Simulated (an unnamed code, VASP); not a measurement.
## GaN: VASP beside the unnamed code

The input POSCAR:

```
GaN
1.0
    2.9806400000      0.0000000000      0.0000000000
   -1.4903200000      2.5813100000      0.0000000000
    0.0000000000      0.0000000000      2.6833700000
Ga N
1 1
Direct
    0.6666700000      0.3333300000      0.5000000000
    0.0000000000      0.0000000000      0.0000000000
```

The input INCAR.step1:

```
SYSTEM = GaN
PREC = Accurate
ENCUT = 520
EDIFF = 1E-5
ISMEAR = -1
SIGMA = 0.05
LREAL = .FALSE.
LASPH = .TRUE.
NELM = 60
ALGO = Normal
ISIF = 2
LWAVE = .TRUE.
GGA = PE
NBANDS = 16
```

File INCAR.step2:

```
SYSTEM = GaN
PREC = Accurate
ENCUT = 520
EDIFF = 1E-7
ISMEAR = -1
SIGMA = 0.05
LREAL = .FALSE.
LASPH = .TRUE.
NELM = 60
ALGO = Normal
ISIF = 2
LWAVE = .FALSE.
LCHARG = .TRUE.
GGA = PE
LHFCALC = .TRUE.
HFSCREEN = 0.2079
PRECFOCK = Normal
LELF = .TRUE.
LVHAR = .TRUE.
ISTART = 1
NBANDS = 16
```

Contents of KPOINTS:

```
Automatic mesh
0
G
  5 5 5
  0 0 0
```

File input:

```
crystal:
  lattice:
    - [2.98064, 0.0, 0.0]
    - [-1.49032, 2.58131, 0.0]
    - [0.0, 0.0, 2.68337]
  atoms:
    - { symbol: Ga, position: [0.66667, 0.33333, 0.5] }
    - { symbol: "N", position: [0.0, 0.0, 0.0] }
hamiltonian:
  xc: hse06
  pseudopotentials: { kind: paw }
kpoints:
  mp_grid: { grid: [5, 5, 5] }
  band_path:
    path:
      - [[0.0, 0.0, 0.0], [0.5, 0.0, 0.0], [0.3333333333, 0.3333333333, 0.0], [0.0, 0.0, 0.0], [0.0, 0.0, 0.5], [0.5, 0.0, 0.5], [0.3333333333, 0.3333333333, 0.5], [0.0, 0.0, 0.5]]
      - [[0.5, 0.0, 0.5], [0.5, 0.0, 0.0]]
      - [[0.3333333333, 0.3333333333, 0.0], [0.3333333333, 0.3333333333, 0.5]]
    npoints: 4
scf:
  occupations: { method: fermi_dirac, width: 0.05 }
  n_extra_bands: 6
output:
  forces: true
  stress: true
  eigenvalues: true
  fatbands: false
```

Alike in both runs: functional HSE06; k mesh 5 × 5 × 5; occupations fermi-dirac, width 0.05 eV; no spin polarisation.

```csv
,VASP,unnamed code
version,VASP 6.6.1,unnamed code
potentials or method,"VASP PAW PBE potentials, release 64 (Ga_d, N)",unnamed-code PAW
plane-wave cutoff (eV),520,420
valence electrons in the cell,18,18
task,single point,band structure
```

```tsv
	VASP	unnamed code	unnamed code less VASP
pressure (GPa)	-9.5	-10.4	-0.83
traceless stress, the component that is largest in VASP (GPa)	0.45	0.35	-0.099
```

The functional is the same, so the differences come from potentials, cutoffs and numerics.

The k mesh is coarse, so the values compare programs but aren't converged.

How long it took:

- unnamed code: 21 s of wall time on 1 NVIDIA H100 GPU, with 2 threads of an AMD EPYC 7R13 (Zen 3).

Each time is that of a single run on a shared host, so it is rough. A run may also have computed things that aren't shown. The unnamed code was a development build. These times show the scale of the cost.
